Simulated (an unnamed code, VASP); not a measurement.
**One calculation of In2O3, two programs**

```
In O
1.0
    -1.82596    1.82596    5.88555
     1.82596   -1.82596    5.88555
     1.82596    1.82596   -5.88555
In O
2 3
Cartesian
  0.0000 1.8260 4.6119
  0.0000 1.8260 1.2736
  0.0000 0.0000 9.6842
  0.0000 0.0000 2.0869
  0.0000 0.0000 5.8855
```

Alike in both runs: functional PBE; k mesh 6 × 6 × 6; occupations gaussian, width 0.1 eV; no spin polarisation.

The unnamed code relaxed the structure, and its values are those at the end. VASP's run is a single point on that final structure, the one shown.

|  | VASP | unnamed code |
| --- | --- | --- |
| version | VASP 6.6.1 | unnamed code |
| potentials or method | VASP PAW PBE potentials, release 64 (In_d, O) | scalar-relativistic, plane waves, PAW |
| plane-wave cutoff (eV) | 520 | 420 |
| valence electrons in the cell | 44 | 44 |

VASP gave:

```
gap on the k mesh at the Fermi level (eV) : 0.23
least direct gap on the mesh (eV)         : 0.46
pressure (GPa)                            : 0.4
rms of the force components (eV/Å)        : 0.018
```

Question: Which values does the unnamed code return?

Answer: gap on the k mesh at the Fermi level (eV): 0.24; least direct gap on the mesh (eV): 0.47; pressure (GPa): 0.1; rms of the force components (eV/Å): 0.007.

How long it took:

|  | unnamed code | VASP |
| --- | --- | --- |
| wall time | 5.5 s | not given |
| run on | 1 thread | 1 core |
| processor | Intel Xeon 6975P-C (Granite Rapids) | Intel Xeon Platinum 8488C (Sapphire Rapids) |
| launch command | `dft run input.yaml --threads 1 --pin off --max-ram 2560MiB --backend cpu --events-out ev --progress --plain --runs-dir out` | `mpirun -np 1 vasp_std > vasp.out` |

Each run was timed once on a host shared with other jobs, which can slow it. The unnamed code's time covers its whole relaxation, of 2 steps. The unnamed code was a development build.
